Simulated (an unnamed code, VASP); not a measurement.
One calculation of SiNi2, two programs

```
Si Ni
1.0
     3.86846    0.00000    0.00000
     0.00000    4.91699    0.00000
     0.00000    0.00000   27.28402
Si Ni
8 16
Cartesian
  0.0000 3.6877 7.5654
  0.0000 1.2292 9.6815
  1.9342 3.6877 10.8496
  1.9342 1.2292 13.0677
  0.0000 3.6877 14.2163
  0.0000 1.2292 16.4344
  1.9342 3.6877 17.6025
  1.9342 1.2292 19.7186
  0.0000 1.2292 7.5117
  1.9342 -0.0151 8.5793
  1.9342 2.4736 8.5793
  0.0000 3.6877 9.7932
  1.9342 1.2292 10.8288
  0.0000 0.0040 11.9856
  0.0000 2.4544 11.9856
  1.9342 3.6877 13.0828
  0.0000 1.2292 14.2012
  1.9342 -0.0040 15.2984
  1.9342 2.4625 15.2984
  0.0000 3.6877 16.4553
  1.9342 1.2292 17.4908
  0.0000 0.0151 18.7047
  0.0000 2.4434 18.7047
  1.9342 3.6877 19.7723
```

Alike in both runs: functional PBEsol; k mesh 9 × 7 × 1; occupations gaussian, width 0.1 eV; no spin polarisation.

The unnamed code relaxed the structure, and its values are those at the end. VASP's run is a single point on that final structure, the one shown.

```csv
,VASP,unnamed code
version,VASP 6.6.1,unnamed code
potentials or method,"VASP PAW PBE potentials, release 64 (Si, Ni)","scalar-relativistic, plane waves, PAW"
plane-wave cutoff (eV),520,420
valence electrons in the cell,192,320
```

|  | VASP | unnamed code | unnamed code less VASP |
| --- | --- | --- | --- |
| gap on the k mesh at the Fermi level (eV) | none | none | - |
| rms of the force components (eV/Å) | 0.010 | 0.001 | -0.0090 |

VASP's potentials were made for PBE, not for PBEsol. A gap of «none» marks a metal or a gap that the smearing closes. VASP's potentials hold 192 valence electrons a cell and the unnamed code's 320, so a difference there can come from the potentials and not from the codes. The unnamed code's warnings: xc potential rough in thin density.

Run times:

- unnamed code: 234 s of wall time on 4 threads of an Intel Xeon 6975P-C (Granite Rapids), started by `dft run input.yaml --threads 4 --pin off --max-ram 10240MiB --backend cpu --events-out ev --progress --plain --runs-dir out`.

Each run was timed once on a host shared with other jobs, which can slow it. The unnamed code's time covers its whole relaxation, of 5 steps. The unnamed code was a development build.
